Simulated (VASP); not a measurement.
# TiMo17S35 (a cell with a defect) (vacancy hop of S beside Ti) in VASP: a series of runs, part 2 of 2

VASP 6.6.1.

### Step 3. Single point, PBE

INCAR reads:

```
PREC = Accurate
ENCUT = 400
EDIFF = 1E-6
ISMEAR = -1
SIGMA = 0.01
LREAL = Auto
LASPH = T
NELM = 120
ALGO = Normal
ISIF = 2
LWAVE = F
LCHARG = T
GGA = PE
LELF = T
LVHAR = T
NBANDS = 262
GGA_COMPAT = F
```

KPOINTS reads:

```
regular mesh
0
Gamma
  1 1 1
```

POSCAR reads:

```
TiMo17S35
1.0
    9.3669868000      0.0000000800      0.0000000000
   -4.6834934700      8.1120484800      0.0000000000
    0.0000000000      0.0000000000     12.0827026900
Mo S Ti
17 35 1
Direct
    0.2226565817      0.1115184162      0.2496100993
    0.1109786125      0.2274014489      0.7465242645
    0.2223633547      0.4445624761      0.2497584849
    0.1109769564      0.5502689768      0.7465120554
    0.2226576491      0.7778983006      0.2496102215
    0.1107376059      0.8887131233      0.7521741860
    0.5558991129      0.1113314972      0.2488559398
    0.4429765782      0.2233277415      0.7514000711
    0.5557312698      0.4444230059      0.2493967444
    0.5557287001      0.7780693364      0.2493941604
    0.4429761088      0.8863442184      0.7513956191
    0.8889292463      0.1113352723      0.2494861284
    0.7798124537      0.2232561109      0.7502861616
    0.8889269222      0.4443530631      0.2494894550
    0.7787841042      0.5543948828      0.7530449179
    0.8889894906      0.7778758843      0.2495050794
    0.7787692704      0.8910758574      0.7530405676
    0.2204130040      0.1102831900      0.6223642945
    0.1112237075      0.2224627377      0.3787491895
    0.2217129631      0.1181097545      0.8782768568
    0.1114421661      0.2226901962      0.1203097869
    0.1112279389      0.5555238895      0.3787492503
    0.2238171750      0.4452472943      0.6190550160
    0.1114375618      0.5555079853      0.1203126690
    0.2204218889      0.7768317516      0.6223560991
    0.1113448382      0.8890522665      0.3786791715
    0.2217146140      0.7702823362      0.8782740180
    0.1114720072      0.8891163007      0.1206319561
    0.5536945000      0.1101987302      0.6237758390
    0.4451618836      0.2224572731      0.3785090258
    0.5550093902      0.1108599768      0.8783852872
    0.4445575657      0.2226542158      0.1200899830
    0.5577531963      0.4463942596      0.6221264435
    0.4447386855      0.5557516886      0.3784381274
    0.5513726112      0.4451690865      0.8787253722
    0.4442070798      0.5554853884      0.1202095369
    0.5577438174      0.7780462541      0.6221250802
    0.4451634598      0.8894680880      0.3785076794
    0.5513581679      0.7728881548      0.8787182248
    0.4445562360      0.8886684762      0.1200882056
    0.8892632230      0.1104080552      0.6213407145
    0.7775386126      0.2221496419      0.3785152991
    0.8955630867      0.1201625262      0.8791811776
    0.7783367643      0.2225496613      0.1200707242
    0.8892596547      0.4455484526      0.6213375666
    0.7778153228      0.5554150349      0.3786741503
    0.8955835685      0.4421035385      0.8791766299
    0.7779143828      0.5555069072      0.1203400433
    0.8885735328      0.7776379208      0.6254624448
    0.7778165532      0.8891638420      0.3786713391
    0.8889464427      0.7778246756      0.8810410396
    0.7779148246      0.8891691509      0.1203370371
    0.4416931489      0.5541785232      0.7462926647
```

Potentials or basis: VASP PAW PBE potentials, release 64 (Mo_sv, S, Ti_sv).

Launch:

```sh
cat potpaw_PBE.64/Mo_sv/POTCAR potpaw_PBE.64/S/POTCAR potpaw_PBE.64/Ti_sv/POTCAR > POTCAR
mpirun -np 1 vasp_gam > vasp.out
```

Wall time 7.4 min (1 thread of Intel Xeon Platinum 8375C at 2.90GHz (Ice Lake), shared host); peak memory 0.71 GiB.

Results (log left out):

```
Free energy            : -381.7860 eV
Pressure               : 6.7 GPa
Largest force          : 0.015 eV/Å
Band gap on the k mesh : 0.20 eV
```

Forces on the atoms (eV/Å):
```
Mo  -0.001  0.001  0.001
Mo   0.003  0.001 -0.006
Mo   0.001  0.000 -0.002
Mo   0.003  0.002 -0.005
Mo   0.000 -0.001  0.000
Mo  -0.004 -0.003 -0.001
Mo   0.000  0.000  0.001
Mo  -0.002  0.007  0.002
Mo  -0.001 -0.001  0.001
Mo   0.000  0.001  0.001
Mo   0.006 -0.003  0.003
Mo   0.001  0.000  0.001
Mo   0.000 -0.001  0.005
Mo   0.000  0.001  0.000
Mo  -0.004 -0.002  0.001
Mo   0.000  0.000  0.002
Mo  -0.004 -0.001  0.001
S   -0.001  0.000  0.009
S    0.001 -0.001 -0.013
S    0.002 -0.001 -0.007
S    0.000  0.000  0.013
S    0.000  0.000 -0.012
S   -0.010 -0.006  0.002
S    0.000  0.001  0.012
S   -0.001 -0.001  0.009
S   -0.002  0.000 -0.013
S   -0.001  0.002 -0.007
S   -0.001  0.000  0.011
S    0.000  0.000  0.011
S    0.000  0.001 -0.013
S    0.000 -0.001 -0.010
S    0.000  0.000  0.012
S    0.012 -0.008  0.003
S    0.000  0.000 -0.012
S    0.010 -0.009 -0.002
S   -0.001 -0.001  0.011
S   -0.001  0.014  0.003
S    0.001  0.000 -0.013
S   -0.002  0.013 -0.002
S    0.001 -0.001  0.012
S    0.003  0.002  0.012
S    0.000  0.000 -0.013
S   -0.001 -0.002 -0.013
S    0.000 -0.001  0.013
S    0.003  0.001  0.012
S    0.000  0.001 -0.013
S   -0.002  0.000 -0.012
S    0.000  0.001  0.011
S    0.003  0.002  0.006
S    0.001 -0.001 -0.013
S    0.000  0.000 -0.010
S    0.000  0.000  0.012
Ti  -0.012 -0.006  0.003
```

Stress tensor (GPa, compression positive):
```
 7.89  0.05 -0.01
 0.05  7.84 -0.01
-0.01 -0.01  4.26
```

Levels at points of the mesh, in eV from the valence-band top:
```csv
k point,band 228,band 229,band 230,band 231,band 232,band 233
"(0.00, 0.00, 0.00)",-0.20,-0.06,0.00,0.20,0.98,1.05
```

Caveat: the k points lie up to 0.77 Å⁻¹ apart.

### Step 4. Single point, PBE

INCAR reads:

```
SYSTEM = TiMo17S35
PREC     = Accurate       ! precision mode
ENCUT    = 400            ! plane-wave cutoff, eV
EDIFF    = 1E-6           ! SCF threshold, eV
ISMEAR   = -1             ! smearing method
SIGMA    = 0.01           ! smearing width, eV
LREAL    = Auto         
LASPH    = .True.         ! aspherical terms in the spheres
NELM     = 120            ! most SCF steps
ALGO     = Normal         ! electronic algorithm
ISIF     = 2              ! what is computed and relaxed
LWAVE    = .False.        ! write WAVECAR
LCHARG   = .False.        ! write CHGCAR
GGA      = PE             ! functional
NBANDS   = 262            ! bands
GGA_COMPAT= .False.
```

KPOINTS reads:

```
Automatic mesh
0
Gamma
  1 1 1
  0 0 0
```

POSCAR reads:

```
TiMo17S35
1.0
    9.3669868000      0.0000000800      0.0000000000
   -4.6834934700      8.1120484800      0.0000000000
    0.0000000000      0.0000000000     12.0827026900
Mo S Ti
17 35 1
Direct
    0.2226572977      0.1112109949      0.2504650721
    0.1111537918      0.2274479739      0.7534130594
    0.2223482648      0.4442477127      0.2502970633
    0.1111249748      0.5503212909      0.7534131422
    0.2226614740      0.7776048180      0.2504687964
    0.1105809551      0.8885955266      0.7477923799
    0.5558962719      0.1110254651      0.2511894961
    0.4429452170      0.2233392674      0.7486091673
    0.5557306076      0.4441202446      0.2506468195
    0.5557248801      0.7777618651      0.2506522818
    0.4429711398      0.8862503697      0.7486099122
    0.8889075096      0.1110141207      0.2505765537
    0.7798325859      0.2232437272      0.7497061074
    0.8889224334      0.4440611934      0.2505694361
    0.7787890337      0.5542712114      0.7470192913
    0.8889696431      0.7775631450      0.2505939340
    0.7787988954      0.8911935075      0.7470218569
    0.2216916346      0.1179900471      0.6216635626
    0.1114333681      0.2223700950      0.3797316807
    0.2203836026      0.1102513113      0.8776133347
    0.1112100129      0.2221228085      0.1213154902
    0.1114338620      0.5552145062      0.3797383845
    0.2239332986      0.4452883869      0.8809174796
    0.1112318483      0.5552507486      0.1213130901
    0.2217104298      0.7703368635      0.6216605831
    0.1114708621      0.8888222265      0.3794545904
    0.2204108622      0.7767865291      0.8776245905
    0.1113013754      0.8887328532      0.1214038810
    0.5549629619      0.1108050522      0.6216308712
    0.4445855246      0.2223762554      0.3799517474
    0.5536711739      0.1101593461      0.8762138134
    0.4451438052      0.2221498021      0.1215365500
    0.5513798260      0.4451462494      0.6213042887
    0.4442118496      0.5551794933      0.3798202371
    0.5577523139      0.4463032937      0.8779470349
    0.4447015746      0.5554285056      0.1215962221
    0.5514010539      0.7728919485      0.6213018058
    0.4445813871      0.8883622900      0.3799584512
    0.5577611880      0.7780815131      0.8779459590
    0.4451537800      0.8891449530      0.1215392812
    0.8955819616      0.1201603924      0.6208528168
    0.7783294620      0.2222528554      0.3799788108
    0.8893908871      0.1105428464      0.8786898323
    0.7775260209      0.2218491349      0.1215448263
    0.8955645707      0.4421094052      0.6208548859
    0.7778873879      0.5551665463      0.3797400398
    0.8894136987      0.4455324617      0.8786746866
    0.7778396588      0.5551441105      0.1213765693
    0.8887306233      0.7776931985      0.6189894092
    0.7778788125      0.8888684474      0.3797409502
    0.8884718300      0.7775718975      0.8745790798
    0.7778254450      0.8888439160      0.1213804591
    0.4418289217      0.5542338628      0.7538381299
```

Launch:

```sh
cat potpaw_PBE.64/Mo_sv/POTCAR potpaw_PBE.64/S/POTCAR potpaw_PBE.64/Ti_sv/POTCAR > POTCAR
mpirun -np 1 vasp_gam > vasp.out
```

It took 5.7 min on 1 thread of Intel Xeon Platinum 8375C at 2.90GHz (Ice Lake), shared host; peak memory 0.71 GiB.

Results (log left out):

* Free energy: -381.7859 eV
* Pressure: 6.7 GPa
* Largest force: 0.024 eV/Å
* Band gap on the k mesh: 0.20 eV

Forces on the atoms (eV/Å):
```
Mo  -0.002  0.000 -0.004
Mo  -0.011 -0.006  0.011
Mo   0.000  0.001  0.000
Mo  -0.006  0.001  0.010
Mo  -0.001 -0.001 -0.003
Mo   0.006  0.005  0.010
Mo   0.000 -0.001 -0.001
Mo   0.002 -0.005 -0.005
Mo   0.000  0.000 -0.003
Mo   0.001  0.000 -0.003
Mo  -0.006  0.006 -0.006
Mo   0.001  0.001 -0.004
Mo  -0.003  0.000  0.001
Mo   0.001  0.001 -0.002
Mo  -0.012  0.003 -0.004
Mo   0.000  0.001 -0.006
Mo  -0.003 -0.013 -0.005
S    0.003  0.003  0.011
S   -0.001  0.001 -0.010
S   -0.001 -0.006 -0.010
S   -0.001  0.001  0.013
S    0.001 -0.001 -0.010
S   -0.013 -0.009  0.002
S    0.000 -0.001  0.013
S    0.004 -0.001  0.013
S   -0.001 -0.001 -0.012
S   -0.005  0.000 -0.013
S    0.000  0.000  0.014
S    0.002  0.000  0.012
S   -0.001 -0.001 -0.011
S    0.002  0.000 -0.012
S    0.000  0.000  0.014
S    0.011 -0.006  0.007
S   -0.002 -0.001 -0.008
S    0.017 -0.006 -0.002
S    0.001  0.001  0.015
S    0.001  0.011  0.007
S   -0.001  0.000 -0.010
S    0.003  0.019 -0.002
S   -0.001  0.001  0.014
S    0.002  0.001  0.009
S   -0.001 -0.001 -0.012
S    0.006  0.004 -0.017
S    0.001  0.000  0.013
S    0.003 -0.002  0.009
S   -0.001  0.002 -0.013
S    0.003  0.000 -0.014
S   -0.001  0.000  0.015
S    0.003  0.002  0.014
S    0.001  0.000 -0.013
S    0.007  0.003 -0.009
S    0.000  0.000  0.015
Ti  -0.013 -0.009 -0.019
```

Stress tensor (GPa, compression positive):
```
7.89 0.04 0.01
0.04 7.83 0.00
0.01 0.00 4.25
```

Levels at points of the mesh, in eV from the valence-band top:
| k point | band 228 | band 229 | band 230 | band 231 | band 232 | band 233 |
| --- | --- | --- | --- | --- | --- | --- |
| (0.00, 0.00, 0.00) | -0.20 | -0.06 | 0.00 | 0.20 | 0.98 | 1.05 |

Caveat: the k points lie up to 0.77 Å⁻¹ apart.
